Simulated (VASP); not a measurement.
The system is InGaSe.

```xyz
3
Lattice="3.9255 0.0000 0.0000 0.0000 3.9255 0.0000 0.0000 0.0000 5.3568" Properties=species:S:1:pos:R:3 pbc="T T T"
In    0.0000    0.0000    0.0000
Ga    1.9628    1.9628    2.6784
Se    0.0000    0.0000    2.6784
```

The cell was generated, and may not be a known phase.

```yaml
Program: VASP 6.6.1
Task: relaxation of cell and atoms
Functional: PBE
Potentials_or_basis: VASP PAW PBE potentials, release 64 (In_d, Ga_d, Se)
Cutoff: 500 eV
k_mesh: 4 × 4 × 3
Occupations: gaussian, width 0.15 eV
Spin: no spin polarisation
```

At the start: pressure 4.6 GPa; volume 27.52 Å³/atom.

**Question.** How do energy, volume and symmetry change on relaxing?

**Answer.** Over 10 steps the energy falls by 200.6 meV/atom and the volume is 31.22 Å³/atom (+13.5 %); space group P4/mmm (No. 123, to 0.1 Å) before and after.

The path:
```
step  energy change (eV)  largest force (eV/Å)  pressure (GPa)  volume (Å³)
   1              0.0000                0.0000            4.62        82.55
   2             -0.3594                0.0000            0.57        92.25
   3             -0.4385                0.0000           -1.32        98.99
   4             -0.4401                0.0000           -1.68       100.52
   5             -0.5533                0.0000           -1.44        97.92
   6             -0.5296                0.0000            1.33        92.49
   7             -0.5961                0.0000           -0.74        95.87
   8             -0.5976                0.0000           -0.46        95.37
   9             -0.5976                0.0000           -0.52        95.48
  10             -0.6017                0.0000           -0.06        93.67
```

Final structure:
```
In Ga Se
1.0
     3.78391    0.00000    0.00000
     0.00000    3.78391    0.00000
     0.00000    0.00000    6.54239
In Ga Se
1 1 1
Direct
  0.00000 0.00000 0.00000
  0.50000 0.50000 0.50000
  0.00000 0.00000 0.50000
```

Caveat: the k points lie up to 0.42 Å⁻¹ apart in the final cell, too coarse for converged energies and pressures of a metal; a cell axis changed by over 15 % at a fixed basis, so the end point is rough.

Time and hardware: the PBE cell relaxation behind this (3 atoms in its input) took 5 min of wall time on one MPI rank of Intel Xeon 8481C. Command: `mpirun -np 1 vasp_std > vasp.out`. The host was shared with other jobs.
